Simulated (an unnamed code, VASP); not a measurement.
**CsSe: VASP beside the unnamed code**

```
CELL_PARAMETERS angstrom
0.00000 3.31251 3.31251
3.31251 0.00000 3.31251
3.31251 3.31251 0.00000
ATOMIC_POSITIONS crystal
Cs 0.00000 0.00000 0.00000
Se 0.50000 0.50000 0.50000
```

Alike in both runs: task relaxation of cell and atoms; functional PBE; k mesh 4 × 4 × 4; occupations gaussian, width 0.1 eV; no spin polarisation.

|  | VASP | unnamed code |
| --- | --- | --- |
| version | VASP 6.6.1 | unnamed code |
| potentials or method | VASP PAW PBE potentials, release 64 (Cs_sv, Se) | scalar-relativistic, plane waves, PAW |
| plane-wave cutoff (eV) | 600 | 420 |
| valence electrons in the cell | 15 | 25 |

|  | VASP | unnamed code | unnamed code less VASP |
| --- | --- | --- | --- |
| gap on the k mesh at the Fermi level, each at its own relaxed structure (eV) | none | none | - |
| relaxed volume (Å³/atom) | 49.47 | 48.06 | -1.408 |
| relaxed length of the cell vector where the two differ most in proportion (Å) | 5.191 | 5.142 | -0.0497 |

A gap of «none» marks a metal or a gap that the smearing closes. VASP's potentials hold 15 valence electrons a cell and the unnamed code's 25, so a difference there can come from the potentials and not from the codes.

The k mesh is coarse, so the values compare programs but aren't converged. Neither program's run includes spin-orbit coupling. Noted on VASP's run: the volume moved by over 15 %.

How long it took:

|  | VASP | unnamed code |
| --- | --- | --- |
| wall time | not given | 6.5 s |
| run on | 1 core | 1 thread |
| processor | AMD EPYC 9R45 (Zen 5) | Arm Neoverse V1 |
| launch command | `mpirun -np 1 vasp_std > vasp.out` | `dft run input.yaml --threads 1 --pin off --max-ram 2560MiB --backend cpu --events-out ev --progress --plain --runs-dir out` |

Each time is that of a single run on a shared host, so it is rough. The unnamed code's time covers its whole relaxation, of 5 steps. The unnamed code was a development build.
